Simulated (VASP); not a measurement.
# AcAgGe (P-6m2) in VASP: a series of runs

The runs below take AcAgGe through relaxation of shape and atoms at fixed volume, with PBEsol.

Program: VASP 6.6.1. These are calculated values, not measurements. Logs are shortened: lines on timing, memory, paths and dates and some standing lists are left out, and cuts for length are marked.

### Step 1. The cell of the first run

It takes space group P-6m2 (No. 187, hexagonal). Conventional cell: a = 4.541 Å, b = 4.541 Å, c = 4.436 Å, α = 90.00°, β = 90.00°, γ = 120.00°. Within 4.6 Å of Ac (site symmetry -6m2) lie 6 Ag at 3.43 Å and 6 Ge at 3.43 Å and 8 Ac at 4.44 to 4.54 Å. Within 3.5 Å of Ag (site symmetry -6m2) lie 3 Ge at 2.62 Å and 6 Ac at 3.43 Å. Ge (site symmetry -6m2) has 3 Ag at 2.62 Å and 6 Ac at 3.43 Å within 3.5 Å.

### Step 2. Relaxation of shape and atoms at fixed volume, PBEsol (26.41 Å³/atom)

The input, INCAR:

```
SYSTEM = AcAgGe
  ALGO = Normal
  EDIFF = 1E-7
  EDIFFG = -0.01
  ENCUT = 500
  GGA = PS
  GGA_COMPAT = .FALSE.
  IBRION = 2
  ISIF = 4
  ISMEAR = 0
  LASPH = .TRUE.
  LCHARG = .FALSE.
  LMAXMIX = 6
  LREAL = .FALSE.
  LWAVE = .FALSE.
  NELM = 200
  NELMIN = 4
  NSW = 60
  PREC = Accurate
  SIGMA = 0.05
```

The input, KPOINTS:

```
k-points
0
G
  8 8 8
  0 0 0
```

The input, POSCAR:

```
AcAgGe
1.0
    4.5412442883      0.0000000000      0.0000000000
   -2.2706221442      3.9328329185      0.0000000000
    0.0000000000      0.0000000000      4.4358901979
Ac Ag Ge
1 1 1
Direct
    0.0000000000      0.0000000000      0.0000000000
    0.6666666667      0.3333333333      0.5000000000
    0.3333333333      0.6666666667      0.5000000000
```

Potentials or basis: VASP PAW PBE potentials, release 64 (Ac, Ag, Ge_d).

Command:

```console
> cat potpaw_PBE.64/Ac/POTCAR potpaw_PBE.64/Ag/POTCAR potpaw_PBE.64/Ge_d/POTCAR > POTCAR
> mpirun -np 1 vasp_std > vasp.out
```

OUTCAR:

```text
SYSTEM = AcAgGe
   EDIFF = 1E-7
   EDIFFG = -0.01
   ENCUT = 500
   GGA = PS
   IBRION = 2
   ISIF = 4
   ISMEAR = 0
   LASPH = .TRUE.
   LREAL = .FALSE.
   NELM = 200
   NELMIN = 4
   NSW = 60
   PREC = Accurate

 ion  position               nearest neighbor table
   1  0.000  0.000  0.000-   2 3.43   2 3.43   2 3.43   2 3.43   2 3.43   2 3.43
   2  0.667  0.333  0.500-   3 2.62   3 2.62   3 2.62   1 3.43   1 3.43   1 3.43   1 3.43   1 3.43
                             1 3.43
   3  0.333  0.667  0.500-   2 2.62   2 2.62   2 2.62

  LATTYP: Found a hexagonal cell.
 ALAT       =     4.5412442883
 C/A-ratio  =     0.9768006115

  Lattice vectors:

 A1 = (   4.5412442883,   0.0000000000,   0.0000000000)
 A2 = (  -2.2706221442,   3.9328329185,   0.0000000000)
 A3 = (   0.0000000000,   0.0000000000,   4.4358901979)

Analysis of symmetry for initial positions (statically):
=====================================================================
 Subroutine PRICEL returns:
 Original cell was already a primitive cell.

 Routine SETGRP: Setting up the symmetry group for a
 hexagonal supercell.

 Subroutine GETGRP returns: Found 12 space group operations
 (whereof 12 operations were pure point group operations)
 out of a pool of 24 trial point group operations.

The static configuration has the point symmetry D_3h.

Analysis of symmetry for dynamics (positions and initial velocities):
=====================================================================
 Subroutine PRICEL returns:
 Original cell was already a primitive cell.

 Routine SETGRP: Setting up the symmetry group for a
 hexagonal supercell.

 Subroutine GETGRP returns: Found 12 space group operations
 (whereof 12 operations were pure point group operations)
 out of a pool of 24 trial point group operations.

The dynamic configuration has the point symmetry D_3h.

 Subroutine INISYM returns: Found 12 space group operations
 (whereof 12 operations are pure point group operations),
 and found     1 'primitive' translations

----------------------------------------------------------------------------------------

                                     Primitive cell

  volume of cell :      79.2248

  direct lattice vectors                    reciprocal lattice vectors
     4.541244288  0.000000000  0.000000000     0.220203965  0.127134819  0.000000000
    -2.270622144  3.932832918  0.000000000     0.000000000  0.254269637  0.000000000
     0.000000000  0.000000000  4.435890198     0.000000000  0.000000000  0.225433894

  length of vectors
     4.541244288  4.541244288  4.435890198     0.254269637  0.254269637  0.225433894

  position of ions in fractional coordinates (direct lattice)
     0.000000000  0.000000000  0.000000000
     0.666666667  0.333333333  0.500000000
     0.333333333  0.666666667  0.500000000

  ion indices of the primitive-cell ions
   primitive index   ion index
                 1           1
                 2           2
                 3           3

----------------------------------------------------------------------------------------

 KPOINTS: k-points

Automatic generation of k-mesh.
 Grid dimensions read from file:
 generate k-points for:    8    8    8

 Generating k-lattice:

  Cartesian coordinates                     Fractional coordinates (reciprocal lattice)
     0.027525496  0.015891852  0.000000000     0.125000000 -0.000000000  0.000000000
     0.000000000  0.031783705  0.000000000     0.000000000  0.125000000  0.000000000
     0.000000000  0.000000000  0.028179237     0.000000000  0.000000000  0.125000000

  Length of vectors
     0.031783705  0.031783705  0.028179237

  Shift w.r.t. Gamma in fractional coordinates (k-lattice)
     0.000000000  0.000000000  0.000000000

 Subroutine IBZKPT returns following result:
 ===========================================

 Found     50 irreducible k-points:

 Following reciprocal coordinates:
            Coordinates               Weight
  0.000000  0.000000  0.000000      1.000000
  0.125000 -0.000000  0.000000      6.000000
  0.250000 -0.000000  0.000000      6.000000
  0.375000  0.000000  0.000000      6.000000
  0.500000 -0.000000  0.000000      3.000000
  0.125000  0.125000  0.000000      6.000000
[... 16 lines left out ...]
  0.250000 -0.000000  0.250000     12.000000
  0.375000  0.000000  0.250000     12.000000
 [... further k-points ...]
   k-points           NKPTS =     50   k-points in BZ     NKDIM =     50   number of bands    NBANDS=     22
   number of dos      NEDOS =    301   number of ions     NIONS =      3
   total plane-waves  NPLWV =  41472
   dimension x,y,z NGX =    36 NGY =   36 NGZ =   32
   dimension x,y,z NGXF=    72 NGYF=   72 NGZF=   64
   ions per type =               1   1   1
   NGX,Y,Z   is equivalent  to a cutoff of  13.18, 13.18, 11.99 a.u.
   NGXF,Y,Z  is equivalent  to a cutoff of  26.36, 26.36, 23.99 a.u.
 SYSTEM =  AcAgGe
   PREC   = accura    normal or accurate (medium, high low for compatibility)
   ISTART =      0    job   : 0-new  1-cont  2-samecut
   ICHARG =      2    charge: 1-file 2-atom 10-const
   ISPIN  =      1    spin polarized calculation?
   LNONCOLLINEAR =      F non collinear calculations
   LSORBIT =      F    spin-orbit coupling
   LASPH  =      T    aspherical Exc in radial PAW
   ENCUT  =  500.0 eV  36.75 Ry    6.06 a.u.   8.28  8.28  8.09*2*pi/ulx,y,z
   NELM   =    200;   NELMIN=  4; NELMDL= -5     # of ELM steps
   EDIFF  = 0.1E-06   stopping-criterion for ELM
   LREAL  =      F    real-space projection
   EDIFFG = -.1E-01   stopping-criterion for IOM
   NSW    =     60    number of steps for IOM
   IBRION =      2    ionic relax: 0-MD 1-quasi-New 2-CG
   NFREE  =      1    steps in history (QN), initial steepest desc. (CG)
   ISIF   =      4    stress and relaxation
   ISYM   =      2    0-nonsym 1-usesym 2-fastsym
   POTIM  = 0.5000    time-step for ionic-motion
   TEBEG  =    0.0;   TEEND  =   0.0 temperature during run
   PSTRESS=    0.0 pullay stress
   NELECT =      36.0000    total number of electrons
   NUPDOWN=      -1.0000    fix difference up-down
   EMIN   =  10.00;   EMAX   =-10.00  energy-range for DOS
   EFERMI =   0.00;   METHOD = LEGACY
   ISMEAR =     0;   SIGMA  =   0.05  broadening in eV -4-tet -1-fermi 0-gaus
   EFERMI_NEDOS =   21; number of points for ismear=-14 and -15
   IALGO  =     38    algorithm
   IMIX   =      4    mixing-type and parameters
     AMIX     =   0.40;   BMIX     =  1.00
     AMIX_MAG =   1.60;   BMIX_MAG =  1.00
  volume/ion in A,a.u.               =      26.41       178.21
  Fermi-wavevector in a.u.,A,eV,Ry     =   1.258603  2.378414 21.552723  1.584080
  Thomas-Fermi vector in A             =   2.392204
   LORBIT       =      0    0 simple, 1 ext, 2 COOP (PROOUT), +10 PAW based schemes
   GGA     = PS    functional components
   LHFCALC =     F    Hartree Fock is set to
   AEXX    =    0.0000 exact exchange contribution
   IVDW    =     0    specifies the selected vdW correction
   LEPSILON=     F    determine dielectric tensor
   LRPA    =     F    only Hartree local field effects (RPA)
 conjugate gradient relaxation of ions
 non-spin polarized calculation
 Gauss-broadening in eV      SIGMA  =   0.05
  energy-cutoff  :      500.00
  volume of cell :       79.22
 maximum number of plane-waves:      2033
 NGX is ok and might be reduce to    36
   NGX = 17   NGY = 17   NGZ = 17

--------------------------------------- Ionic step        1  -------------------------------------------

 number of electron      36.0000028 magnetization

 Free energy of the ion-electron system (eV)
  ---------------------------------------------------
  ext. energy  EPLUGINS =         0.00000000
  ---------------------------------------------------
  free energy    TOTEN  =       -14.46834339 eV

  energy without entropy =      -14.46648201  energy(sigma->0) =      -14.46741270

------------------------ aborting loop because EDIFF is reached ----------------------------------------

  FORCE on cell =-STRESS in cart. coord.  units (eV):
  Direction    XX          YY          ZZ          XY          YZ          ZX
  --------------------------------------------------------------------------------------
  -------------------------------------------------------------------------------------
  Total       -1.3631882     -1.3631882     -1.2292790      0.0000000      0.0000000      0.0000000
  in kB      -27.5680004    -27.5680004    -24.8599290      0.0000000      0.0000000      0.0000000
  external PRESSURE =     -26.6653099 kB  Pullay stress =       0.0000000 kB

 VOLUME and BASIS-vectors are now :
 -----------------------------------------------------------------------------
  energy-cutoff  :      500.00
  volume of cell :       79.22
      direct lattice vectors                 reciprocal lattice vectors
     4.541244288  0.000000000  0.000000000     0.220203965  0.127134819  0.000000000
    -2.270622144  3.932832918  0.000000000     0.000000000  0.254269637  0.000000000
     0.000000000  0.000000000  4.435890198     0.000000000  0.000000000  0.225433894
[... 38 lines left out ...]
 POSITION                                       TOTAL-FORCE (eV/Angst)
 -----------------------------------------------------------------------------------
      4.53799      0.00000      0.00000        -0.000000      0.000000      0.000000
      2.26899      1.31000      2.22113         0.000000     -0.000000      0.000000
     -0.00000      2.62001      2.22113        -0.000000      0.000000     -0.000000
 -----------------------------------------------------------------------------------
    total drift:                                0.000002     -0.000001     -0.000000

  FREE ENERGIE OF THE ION-ELECTRON SYSTEM (eV)
  ---------------------------------------------------
  free  energy   TOTEN  =       -14.4684768145 eV

  energy  without entropy=      -14.4666055191  energy(sigma->0) =      -14.46754117

--------------------------------------- Ionic step        3  -------------------------------------------

 number of electron      36.0000029 magnetization

 Free energy of the ion-electron system (eV)
  ---------------------------------------------------
  ext. energy  EPLUGINS =         0.00000000
  ---------------------------------------------------
  free energy    TOTEN  =       -14.46849967 eV

  energy without entropy =      -14.46661485  energy(sigma->0) =      -14.46755726

 E-fermi :   6.5822     XC(G=0): -10.6138

 val. band max:        6.5760717901   @ k =   0.5000  -0.0000   0.0000
 cond. band min:       6.5912712682   @ k =   0.3750   0.1250   0.5000
 fundamental gap:      0.0151994781
 Fermi energy:         6.5822133770

 k-point     1 :       0.0000    0.0000    0.0000
  band No.  band energies     occupation
      1     -28.6950      2.00000
      2     -17.1096      2.00000
      3     -17.1096      2.00000
      4     -17.0828      2.00000
      5     -17.0828      2.00000
      6     -17.0780      2.00000
[... 14 lines left out ...]
     21      10.2681      0.00000
     22      10.3032      0.00000
[... 552 lines left out ...]
  band No.  band energies     occupation
      1     -28.6808      2.00000
      2     -17.1116      2.00000
      3     -17.1094      2.00000
      4     -17.0836      2.00000
      5     -17.0835      2.00000
      6     -17.0758      2.00000
[... 14 lines left out ...]
     21       9.9109      0.00000
     22      10.2253      0.00000

 [... further k-points ...]
[... 5 lines left out ...]
  --------------------------------------------------------------------------------------
  -------------------------------------------------------------------------------------
  Total       -1.3068066     -1.3068066     -1.2917721      0.0000000     -0.0000000      0.0000000
  in kB      -26.4277852    -26.4277852    -26.1237382      0.0000000     -0.0000000      0.0000000
  external PRESSURE =     -26.3264362 kB  Pullay stress =       0.0000000 kB

 VOLUME and BASIS-vectors are now :
 -----------------------------------------------------------------------------
  energy-cutoff  :      500.00
  volume of cell :       79.22
      direct lattice vectors                 reciprocal lattice vectors
     4.536356540  0.000000000  0.000000000     0.220441227  0.127271802  0.000000000
    -2.268178270  3.928600004  0.000000000    -0.000000000  0.254543603  0.000000000
     0.000000000  0.000000000  4.445454347     0.000000000 -0.000000000  0.224948885

 POSITION                                       TOTAL-FORCE (eV/Angst)
 -----------------------------------------------------------------------------------
     -0.00000      0.00000      4.44545         0.000000     -0.000000      0.000000
      2.26818      1.30953      2.22273        -0.000000     -0.000000     -0.000000
     -0.00000      2.61907      2.22273        -0.000000      0.000000     -0.000000
 -----------------------------------------------------------------------------------
    total drift:                                0.000002     -0.000001     -0.000000

  FREE ENERGIE OF THE ION-ELECTRON SYSTEM (eV)
  ---------------------------------------------------
  free  energy   TOTEN  =       -14.4684996710 eV

  energy  without entropy=      -14.4666148475  energy(sigma->0) =      -14.46755726

 reached required accuracy - stopping structural energy minimisation
```

Run time: 4.5 min. Hardware: 1 thread of Intel Xeon 8259CL, shared host; peak memory 0.29 GiB.

Results:

```yaml
Free_energy: -14.4685 eV
Energy_gained_by_relaxing: 0.1 meV/atom
Ionic_steps: 3
Pressure_after_relaxing: -2.6 GPa
Band_gap_on_the_k_mesh: zero (bands 18 and 19 overlap by 1.11 eV)
```

The path:
```
step  energy change (eV)  largest force (eV/Å)  pressure (GPa)  volume (Å³)
   1              0.0000                0.0000           -2.67        79.22
   2             -0.0001                0.0000           -2.67        79.22
   3             -0.0002                0.0000           -2.63        79.22
```

Final structure:
```
Ac Ag Ge
1.0
     4.53636    0.00000    0.00000
    -2.26818    3.92860    0.00000
     0.00000    0.00000    4.44545
Ac Ag Ge
1 1 1
Cartesian
  0.0000 0.0000 4.4455
  2.2682 1.3095 2.2227
  0.0000 2.6191 2.2227
```

Levels at points of the mesh, in eV from the Fermi level:
```csv
k point,band 16,band 17,band 18,band 19,band 20,band 21
"(0.00, 0.00, 0.00)",-0.28,-0.28,0.11,0.13,0.52,3.69
"(0.50, 0.00, 0.00)",-3.97,-0.52,-0.46,-0.01,2.78,3.44
"(0.00, 0.00, 0.50)",-3.74,0.95,0.95,1.80,1.80,2.08
"(0.50, 0.00, 0.50)",-3.22,-1.73,-1.46,0.15,2.80,4.39
```

Caveat: the PAW data sets were made with another functional, which shifts forces and pressure a little; spin-orbit coupling is left out, which moves the levels of the heavy elements.

### Step 3. Relaxation of shape and atoms at fixed volume, PBEsol (24.38 Å³/atom)

This run uses another cell than the first one, of 24.38 Å³/atom.

The input, INCAR:

```
PREC = Accurate
ENCUT = 500
EDIFF = 1E-7
ISMEAR = 0
SIGMA = 0.05
LREAL = F
LASPH = T
NELM = 200
ALGO = Normal
ISIF = 4
LWAVE = F
LCHARG = F
GGA = PS
IBRION = 2
NSW = 60
EDIFFG = -0.01
GGA_COMPAT = F
NELMIN = 4
LMAXMIX = 6
```

The input, KPOINTS:

```
Automatic mesh
0
Gamma
  8 8 8
```

The input, POSCAR:

```
AcAgGe
1.0
    4.4362333747      0.0000000000      0.0000000000
   -2.2181166874      3.8418907996      0.0000000000
    0.0000000000      0.0000000000      4.2908135254
Ac Ag Ge
1 1 1
Direct
    0.0000000000      0.0000000000      0.0000000000
    0.6666666667      0.3333333333      0.5000000000
    0.3333333333      0.6666666667      0.5000000000
```

Potentials or basis: VASP PAW PBE potentials, release 64 (Ac, Ag, Ge_d).

Command:

```console
> cat potpaw_PBE.64/Ac/POTCAR potpaw_PBE.64/Ag/POTCAR potpaw_PBE.64/Ge_d/POTCAR > POTCAR
> mpirun -np 1 vasp_std > vasp.out
```

It took 3.7 min on 1 thread of Intel Xeon 8259CL, shared host; peak memory 0.26 GiB.

The run converged. Its results:

| Item | Value |
| --- | --- |
| Free energy | -14.4662 eV |
| Energy gained by relaxing | 0.4 meV/atom |
| Ionic steps | 3 |
| Pressure after relaxing | 3.0 GPa |
| Band gap on the k mesh | zero (bands 18 and 19 overlap by 1.07 eV) |

Stress tensor (GPa, compression positive):
```
2.97 0.00 0.00
0.00 2.97 0.00
0.00 0.00 3.05
```

Step by step:
```
step  energy change (eV)  largest force (eV/Å)  pressure (GPa)  volume (Å³)
   1              0.0000                0.0000            3.21        73.13
   2             -0.0006                0.0000            3.14        73.13
   3             -0.0012                0.0000            3.00        73.13
```

Final structure:
```
Ac Ag Ge
1.0
     4.45805    0.00000    0.00000
    -2.22903    3.86079    0.00000
     0.00000    0.00000    4.24892
Ac Ag Ge
1 1 1
Direct
  0.00000 0.00000 0.00000
  0.66667 0.33333 0.50000
  0.33333 0.66667 0.50000
```

Levels at points of the mesh, in eV from the Fermi level:
```
           k point  band 14  band 15  band 16  band 17  band 18  band 19  band 20  band 21  band 22
(0.00, 0.00, 0.00)    -5.22    -5.22    -0.47    -0.47     0.00     0.29     0.76     3.87     3.87
(0.50, 0.00, 0.00)    -5.25    -5.16    -4.11    -0.55    -0.38    -0.09     2.97     3.70     3.90
(0.00, 0.00, 0.50)    -5.27    -4.68    -3.93     0.89     0.89     1.74     1.74     2.21     2.21
(0.50, 0.00, 0.50)    -5.12    -4.61    -3.24    -2.00    -1.60     0.25     3.06     4.55     5.10
```

Caveat: the PAW data sets were made with another functional, which shifts forces and pressure a little; spin-orbit coupling is left out, which moves the levels of the heavy elements.

The gap in the log of VASP goes by the Fermi energy; the results here count the filled bands.